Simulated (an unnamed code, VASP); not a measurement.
# One calculation of Ru, two programs

```
Ru
1.0
    -3.08412    2.66710    1.34917
     2.66710   -3.08412    1.34917
     2.31296    2.31296   -2.11294
Ru
2
Direct
  0.98115 0.01885 0.00000
  0.76885 0.23115 0.50000
```

Alike in both runs: task single point; functional PBEsol; k mesh 19 × 19 × 13; occupations fermi-dirac, width 0.1 eV; no spin polarisation.

|  | VASP | unnamed code |
| --- | --- | --- |
| version | VASP 6.6.1 | unnamed code |
| potentials or method | VASP PAW PBE potentials, release 64 (Ru_pv) | plane waves (420 eV) with PAW, scalar-relativistic |
| plane-wave cutoff (eV) | 520 | 420 |
| valence electrons in the cell | 28 | 32 |

The unnamed code gave:

```
pressure (GPa)                                                : -19.6
traceless stress, the component that is largest in VASP (GPa) : 1.78
```

Task: Estimate VASP's values.

Result: Pressure (GPa): -19.6; traceless stress, the component that is largest in VASP (GPa): 1.77.

VASP's potentials were made for PBE, not for PBEsol, and the unnamed code warns of the same on its side. VASP's potentials hold 28 valence electrons a cell and the unnamed code's 32, so a difference there can come from the potentials and not from the codes.

Time and hardware:

|  | VASP | unnamed code |
| --- | --- | --- |
| wall time | not given | 14 s |
| run on | 1 core | 2 threads |
| processor | Intel Xeon 8259CL | Intel Xeon 6975P-C (Granite Rapids) |
| launch command | `mpirun -np 1 vasp_std > vasp.out` | not recorded |

Each time is that of a single run on a host shared with other jobs, which can slow it. A time includes anything else that the run computed. The unnamed code was a development build. These times show the scale of the cost.
